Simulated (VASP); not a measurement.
Set up this calculation in VASP 6.6.1, as the native input.

```
Task                   : single point
Functional             : PBE
Dispersion             : D3(BJ)
Potentials or basis    : VASP PAW PBE potentials, release 64 (B, N, H)
Cutoff                 : 520 eV
k mesh                 : 12 × 12 × 1
Occupations            : gaussian, width 0.05 eV
Spin                   : no spin polarisation
Dipole correction      : yes
Further INCAR settings : ALGO = Normal; EDIFF = 1e-06; NBANDS = 20; NELMDL = -8
```

The structure of BH2N lies in POSCAR:

```
BH2N
1.0
    2.5834822261      0.0000000000      0.0000000000
   -1.2917411130      2.2373612380      0.0000000000
    0.0000000000      0.0000000000     22.9959000448
B N H
2 2 4
Direct
    0.3333333333      0.6666666667      0.2631038436
    0.5000000000      1.0000000000      0.4695732583
    0.6666666667      0.3333333333      0.2406565868
    0.8333333333      0.6666666667      0.4471260015
    0.3333333333      0.6666666667      0.3151844463
    0.6666666667      0.3333333333      0.1956870569
    0.5000000000      1.0000000000      0.5216538610
    0.8333333333      0.6666666667      0.4021564716
```

This cell differs from its parent crystal: layers slid over each other.

These files were run (other wordings do the same):

INCAR

```
ALGO = Normal
DIPOL = 0.5 0.5 0.357
EDIFF = 1E-6
ENCUT = 520
GGA = PE
GGA_COMPAT = F
IDIPOL = 3
ISIF = 2
ISMEAR = 0
IVDW = 12
LASPH = T
LCHARG = F
LDIPOL = T
LREAL = F
LWAVE = F
NBANDS = 20
NELM = 120
NELMDL = -8
PREC = Accurate
SIGMA = 0.05
```

KPOINTS

```
k-points
0
Gamma
  12 12 1
```

Potentials or basis: VASP PAW PBE potentials, release 64 (B, N, H).

Launch:

```sh
$ cat potpaw_PBE.64/B/POTCAR potpaw_PBE.64/N/POTCAR potpaw_PBE.64/H/POTCAR > POTCAR
$ mpirun -np 1 vasp_std > vasp.out
```

Results of the run:

The largest force is 0.194 eV/Å, the band gap on the k mesh is zero (filled and empty bands touch) and the dispersion energy per atom is -0.079 eV.

Caveat: the cell differs from its parent crystal (layers slid over each other).

It took 3.4 min on 1 thread of Intel Xeon 8481C, on a shared host, peak memory 0.31 GiB.
